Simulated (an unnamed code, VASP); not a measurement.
# GaSb in VASP and in the unnamed code

```
CELL_PARAMETERS angstrom
-2.89500 2.89500 1.39140
2.89500 -2.89500 1.39140
2.89500 2.89500 -1.39140
ATOMIC_POSITIONS crystal
Ga 0.25000 0.75000 0.50000
Sb 0.00000 0.00000 0.00000
```

Alike in both runs: task single point; functional PBE; k mesh 16 × 16 × 16; occupations gaussian, width 0.15 eV; no spin polarisation.

```csv
,VASP,unnamed code
version,VASP 6.6.1,unnamed code
potentials or method,"VASP PAW PBE potentials, release 64 (Ga_d, Sb)","scalar-relativistic, plane waves, PAW"
plane-wave cutoff (eV),520,420
valence electrons in the cell,18,28
```

VASP gave:

| Item | Value |
| --- | --- |
| gap on the k mesh at the Fermi level (eV) | none |
| pressure (GPa) | 4.3 |
| traceless stress, the component that is largest in VASP (GPa) | 9.75 |

Problem. What did the unnamed code give for the same quantities?

Solution. gap on the k mesh at the Fermi level (eV): none; pressure (GPa): 4.2; traceless stress, the component that is largest in VASP (GPa): 9.67.

A gap of «none» marks a metal or a gap that the smearing closes. With one functional, cell and mesh, what is left measures potentials, basis and numerics. VASP's potentials hold 18 valence electrons a cell and the unnamed code's 28, so a difference there can come from the potentials and not from the codes.

Neither program's run includes spin-orbit coupling.

Run times:

- unnamed code: 12 s of wall time on 1 thread of an Intel Xeon 6975P-C (Granite Rapids), started by `dft run input.yaml --threads 1 --pin off --max-ram 2048MiB --backend cpu --events-out ev --progress --plain --runs-dir out`.

Each time is that of a single run on a shared host, so it is rough. A time includes anything else that the run computed. The unnamed code was a development build.
